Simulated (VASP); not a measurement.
# Rb in VASP: single point with PBE

Aim: the single point of Rb with PBE.

All numbers are computed with VASP 6.6.1; they aren't measurements. Logs are shortened: lines on timing, memory, paths and dates and some standing lists are left out, and cuts for length are marked.

## (1) The cell of the first run

The cell holds a sublattice, 1 atom: a = 4.519 Å, b = 4.519 Å, c = 4.519 Å, α = 89.72°, β = 89.72°, γ = 89.72°.

## (2) Single point, PBE

Input file INCAR:

```
SYSTEM = Rb
PREC = Accurate ; ENCUT = 400
EDIFF = 1E-6 ; ISMEAR = 0
SIGMA = 0.1 ; LREAL = .FALSE.
LASPH = .TRUE. ; NELM = 120
ALGO = Normal ; ISIF = 2
LWAVE = .FALSE. ; LCHARG = .FALSE.
GGA = PE ; NBANDS = 10
GGA_COMPAT = .FALSE.
```

Input file KPOINTS:

```
Automatic mesh
0
G
  6 6 6
  0 0 0
```

Input file POSCAR:

```
Rb
1.0
    3.1877289266      1.8404361539      2.6221107206
   -3.1877289266      1.8404361539      2.6221107206
    0.0000000000     -3.6808723078      2.6221107206
Rb
1
Direct
    0.5156429500      0.5156429500      0.5156429500
```

Potentials or basis: VASP PAW PBE potentials, release 64 (Rb_sv).

Command:

```
cat potpaw_PBE.64/Rb_sv/POTCAR > POTCAR
mpirun -np 1 vasp_std > vasp.out
```

OUTCAR:

```text
SYSTEM = Rb
   PREC = Accurate
   ENCUT = 400
   EDIFF = 1E-6
   ISMEAR = 0
   LREAL = .FALSE.
   LASPH = .TRUE.
   NELM = 120
   ISIF = 2
   GGA = PE

 ion  position               nearest neighbor table
   1  0.516  0.516  0.516-

  LATTYP: Found a trigonal (rhomboedric) cell.
 ALAT       =     4.5193235752
 COS(alpha) =     0.0049477451

  Lattice vectors:

 A1 = (   3.1877289266,   1.8404361539,   2.6221107206)
 A2 = (  -3.1877289266,   1.8404361539,   2.6221107206)
 A3 = (   0.0000000000,  -3.6808723078,   2.6221107206)

Analysis of symmetry for initial positions (statically):
=====================================================================
 Subroutine PRICEL returns:
 Original cell was already a primitive cell.

 Routine SETGRP: Setting up the symmetry group for a
 trigonal (rhombohedral) supercell.

 Subroutine GETGRP returns: Found 12 space group operations
 (whereof  6 operations were pure point group operations)
 out of a pool of 12 trial point group operations.

The static configuration has the point symmetry C_3v.
 The point group associated with its full space group is D_3d.

Analysis of symmetry for dynamics (positions and initial velocities):
=====================================================================
 Subroutine PRICEL returns:
 Original cell was already a primitive cell.

 Routine SETGRP: Setting up the symmetry group for a
 trigonal (rhombohedral) supercell.

 Subroutine GETGRP returns: Found 12 space group operations
 (whereof  6 operations were pure point group operations)
 out of a pool of 12 trial point group operations.

The dynamic configuration has the point symmetry C_3v.
 The point group associated with its full space group is D_3d.

 Subroutine INISYM returns: Found 12 space group operations
 (whereof  6 operations are pure point group operations),
 and found     1 'primitive' translations

----------------------------------------------------------------------------------------

                                     Primitive cell

  volume of cell :      92.3006

  direct lattice vectors                    reciprocal lattice vectors
     3.187728927  1.840436154  2.622110721     0.156851480  0.090558244  0.127124050
    -3.187728927  1.840436154  2.622110721    -0.156851480  0.090558244  0.127124050
     0.000000000 -3.680872308  2.622110721     0.000000000 -0.181116488  0.127124050

  length of vectors
     4.519323575  4.519323575  4.519323575     0.221277442  0.221277442  0.221277442

  position of ions in fractional coordinates (direct lattice)
     0.515642950  0.515642950  0.515642950

  ion indices of the primitive-cell ions
   primitive index   ion index
                 1           1

----------------------------------------------------------------------------------------

 KPOINTS: Automatic mesh

Automatic generation of k-mesh.
 Grid dimensions read from file:
 generate k-points for:    6    6    6

 Generating k-lattice:

  Cartesian coordinates                     Fractional coordinates (reciprocal lattice)
     0.026141913  0.015093041  0.021187342     0.166666667  0.000000000  0.000000000
    -0.026141913  0.015093041  0.021187342     0.000000000  0.166666667  0.000000000
     0.000000000 -0.030186081  0.021187342     0.000000000  0.000000000  0.166666667

  Length of vectors
     0.036879574  0.036879574  0.036879574

  Shift w.r.t. Gamma in fractional coordinates (k-lattice)
     0.000000000  0.000000000  0.000000000

 Subroutine IBZKPT returns following result:
 ===========================================

 Found     32 irreducible k-points:

 Following reciprocal coordinates:
            Coordinates               Weight
  0.000000  0.000000  0.000000      1.000000
  0.166667 -0.000000  0.000000      6.000000
  0.333333 -0.000000 -0.000000      6.000000
  0.500000 -0.000000  0.000000      3.000000
  0.166667  0.166667  0.000000      6.000000
  0.333333  0.166667  0.000000     12.000000
[... 16 lines left out ...]
  0.500000  0.500000  0.166667      6.000000
 -0.333333  0.500000  0.166667     12.000000
 [... further k-points ...]
   k-points           NKPTS =     32   k-points in BZ     NKDIM =     32   number of bands    NBANDS=     10
   number of dos      NEDOS =    301   number of ions     NIONS =      1
   total plane-waves  NPLWV =  27000
   dimension x,y,z NGX =    30 NGY =   30 NGZ =   30
   dimension x,y,z NGXF=    60 NGYF=   60 NGZF=   60
   ions per type =               1
   NGX,Y,Z   is equivalent  to a cutoff of  11.04, 11.04, 11.04 a.u.
   NGXF,Y,Z  is equivalent  to a cutoff of  22.07, 22.07, 22.07 a.u.
 SYSTEM =  Rb
   PREC   = accura    normal or accurate (medium, high low for compatibility)
   ISTART =      0    job   : 0-new  1-cont  2-samecut
   ICHARG =      2    charge: 1-file 2-atom 10-const
   ISPIN  =      1    spin polarized calculation?
   LNONCOLLINEAR =      F non collinear calculations
   LSORBIT =      F    spin-orbit coupling
   LASPH  =      T    aspherical Exc in radial PAW
   ENCUT  =  400.0 eV  29.40 Ry    5.42 a.u.   7.37  7.37  7.37*2*pi/ulx,y,z
   NELM   =    120;   NELMIN=  2; NELMDL= -5     # of ELM steps
   EDIFF  = 0.1E-05   stopping-criterion for ELM
   LREAL  =      F    real-space projection
   EDIFFG = 0.1E-04   stopping-criterion for IOM
   NSW    =      0    number of steps for IOM
   IBRION =     -1    ionic relax: 0-MD 1-quasi-New 2-CG
   NFREE  =      0    steps in history (QN), initial steepest desc. (CG)
   ISIF   =      2    stress and relaxation
   ISYM   =      2    0-nonsym 1-usesym 2-fastsym
   POTIM  = 0.5000    time-step for ionic-motion
   TEBEG  =    0.0;   TEEND  =   0.0 temperature during run
   PSTRESS=    0.0 pullay stress
   NELECT =       9.0000    total number of electrons
   NUPDOWN=      -1.0000    fix difference up-down
   EMIN   =  10.00;   EMAX   =-10.00  energy-range for DOS
   EFERMI =   0.00;   METHOD = LEGACY
   ISMEAR =     0;   SIGMA  =   0.10  broadening in eV -4-tet -1-fermi 0-gaus
   EFERMI_NEDOS =   21; number of points for ismear=-14 and -15
   IALGO  =     38    algorithm
   IMIX   =      4    mixing-type and parameters
     AMIX     =   0.40;   BMIX     =  1.00
     AMIX_MAG =   1.60;   BMIX_MAG =  1.00
  volume/ion in A,a.u.               =      92.30       622.88
  Fermi-wavevector in a.u.,A,eV,Ry     =   0.753507  1.423923  7.725026  0.567773
  Thomas-Fermi vector in A             =   1.850963
   LORBIT       =      0    0 simple, 1 ext, 2 COOP (PROOUT), +10 PAW based schemes
   GGA     = PE    functional components
   LHFCALC =     F    Hartree Fock is set to
   AEXX    =    0.0000 exact exchange contribution
   IVDW    =     0    specifies the selected vdW correction
   LEPSILON=     F    determine dielectric tensor
   LRPA    =     F    only Hartree local field effects (RPA)
 non-spin polarized calculation
 Gauss-broadening in eV      SIGMA  =   0.10
  energy-cutoff  :      400.00
  volume of cell :       92.30
 maximum number of plane-waves:      1743
 NGX is ok and might be reduce to    30
   NGX = 15   NGY = 15   NGZ = 15

 number of electron       9.0000001 magnetization

 Free energy of the ion-electron system (eV)
  ---------------------------------------------------
  ext. energy  EPLUGINS =         0.00000000
  ---------------------------------------------------
  free energy    TOTEN  =        -0.83481300 eV

  energy without entropy =       -0.82676403  energy(sigma->0) =       -0.83078851

 E-fermi :   0.0661     XC(G=0):  -5.4215

 val. band max:        0.0644624695   @ k =   0.3333   0.3333   0.1667
 cond. band min:       0.0791376705   @ k =  -0.3333  -0.3333   0.1667
 fundamental gap:      0.0146752011
 Fermi energy:         0.0660835864

 k-point     1 :       0.0000    0.0000    0.0000
  band No.  band energies     occupation
      1     -29.0644      2.00000
      2     -13.0871      2.00000
      3     -13.0871      2.00000
      4     -13.0868      2.00000
      5      -1.9504      2.00000
      6       2.3332      0.00000
      7       2.3332      0.00000
      8       5.9229      0.00000
      9       5.9446      0.00000
     10       5.9549      0.00000

 k-point     2 :       0.1667   -0.0000    0.0000
  band No.  band energies     occupation
      1     -29.0629      2.00000
      2     -13.1242      2.00000
      3     -13.0839      2.00000
      4     -13.0837      2.00000
      5      -1.6961      2.00000
      6       2.1774      0.00000
      7       2.4549      0.00000
      8       5.0337      0.00000
      9       5.0362      0.00000
     10       5.2497      0.00000

 k-point     3 :       0.3333   -0.0000   -0.0000
  band No.  band energies     occupation
      1     -29.0600      2.00000
      2     -13.1971      2.00000
      3     -13.0776      2.00000
      4     -13.0774      2.00000
      5      -0.9912      2.00000
      6       1.3234      0.00000
      7       2.7461      0.00000
      8       4.3843      0.00000
      9       4.3904      0.00000
     10       5.5742      0.00000

 k-point     4 :       0.5000   -0.0000    0.0000
  band No.  band energies     occupation
      1     -29.0585      2.00000
      2     -13.2329      2.00000
      3     -13.0744      2.00000
      4     -13.0742      2.00000
      5      -0.1507      1.99783
      6       0.3295      0.00020
      7       2.9288      0.00000
      8       4.1535      0.00000
      9       4.1601      0.00000
     10       6.1858      0.00000
[... 222 lines left out ...]
 k-point    22 :      -0.1667    0.3333    0.1667
  band No.  band energies     occupation
      1     -29.0571      2.00000
      2     -13.1885      2.00000
      3     -13.1113      2.00000
      4     -13.1087      2.00000
      5      -0.5241      2.00000
      6       1.6369      0.00000
      7       2.7035      0.00000
      8       3.7735      0.00000
      9       3.8118      0.00000
     10       4.8198      0.00000

 k-point    23 :       0.5000    0.5000    0.1667
  band No.  band energies     occupation
      1     -29.0514      2.00000
      2     -13.2099      2.00000
      3     -13.2086      2.00000
      4     -13.0963      2.00000
      5       0.9497      0.00000
      6       2.0947      0.00000
      7       2.1292      0.00000
      8       2.1572      0.00000
      9       4.5118      0.00000
     10       4.5356      0.00000

 k-point    24 :      -0.3333    0.5000    0.1667
  band No.  band energies     occupation
      1     -29.0528      2.00000
      2     -13.2140      2.00000
      3     -13.1755      2.00000
      4     -13.0997      2.00000
      5       0.7627      0.00000
      6       1.1728      0.00000
      7       2.4804      0.00000
      8       3.0388      0.00000
      9       4.3022      0.00000
     10       4.3370      0.00000

 [... further k-points ...]

------------------------ aborting loop because EDIFF is reached ----------------------------------------

  FORCE on cell =-STRESS in cart. coord.  units (eV):
  Direction    XX          YY          ZZ          XY          YZ          ZX
  --------------------------------------------------------------------------------------
  -------------------------------------------------------------------------------------
  Total        0.0818833      0.0818833      0.1034675      0.0000000      0.0000000      0.0000000
  in kB        1.4213523      1.4213523      1.7960153      0.0000000      0.0000000      0.0000000
  external PRESSURE =       1.5462400 kB  Pullay stress =       0.0000000 kB

 VOLUME and BASIS-vectors are now :
 -----------------------------------------------------------------------------
  energy-cutoff  :      400.00
  volume of cell :       92.30
      direct lattice vectors                 reciprocal lattice vectors
     3.187728927  1.840436154  2.622110721     0.156851480  0.090558244  0.127124050
    -3.187728927  1.840436154  2.622110721    -0.156851480  0.090558244  0.127124050
     0.000000000 -3.680872308  2.622110721     0.000000000 -0.181116488  0.127124050

 POSITION                                       TOTAL-FORCE (eV/Angst)
 -----------------------------------------------------------------------------------
      0.00000      0.00000      4.05622         0.000000     -0.000000     -0.000000
 -----------------------------------------------------------------------------------
    total drift:                               -0.000000      0.000000      0.000000

  FREE ENERGIE OF THE ION-ELECTRON SYSTEM (eV)
  ---------------------------------------------------
  free  energy   TOTEN  =        -0.8348129982 eV

  energy  without entropy=       -0.8267640302  energy(sigma->0) =       -0.83078851
```

Wall time 11 s (1 thread of Intel Xeon Platinum 8259CL at 2.50GHz (Skylake/Cascade Lake), shared host); peak memory 0.17 GiB.

What came out:

```
Free energy            : -0.8348 eV
Pressure               : 0.2 GPa
Band gap on the k mesh : zero (an odd number of electrons rules out a gap without spin polarisation)
```

Levels at points of the mesh, in eV from the Fermi level:
| k point | band 1 | band 2 | band 3 | band 4 | band 5 | band 6 | band 7 | band 8 | band 9 |
| --- | --- | --- | --- | --- | --- | --- | --- | --- | --- |
| (0.00, 0.00, 0.00) | -29.13 | -13.15 | -13.15 | -13.15 | -2.02 | 2.27 | 2.27 | 5.86 | 5.88 |
| (0.50, 0.00, 0.00) | -29.12 | -13.30 | -13.14 | -13.14 | -0.22 | 0.26 | 2.86 | 4.09 | 4.09 |
| (0.50, 0.50, 0.00) | -29.12 | -13.28 | -13.28 | -13.13 | 0.71 | 1.67 | 2.12 | 2.16 | 4.58 |
| (0.50, 0.50, 0.50) | -29.11 | -13.26 | -13.26 | -13.26 | 1.72 | 1.75 | 1.75 | 3.63 | 4.23 |
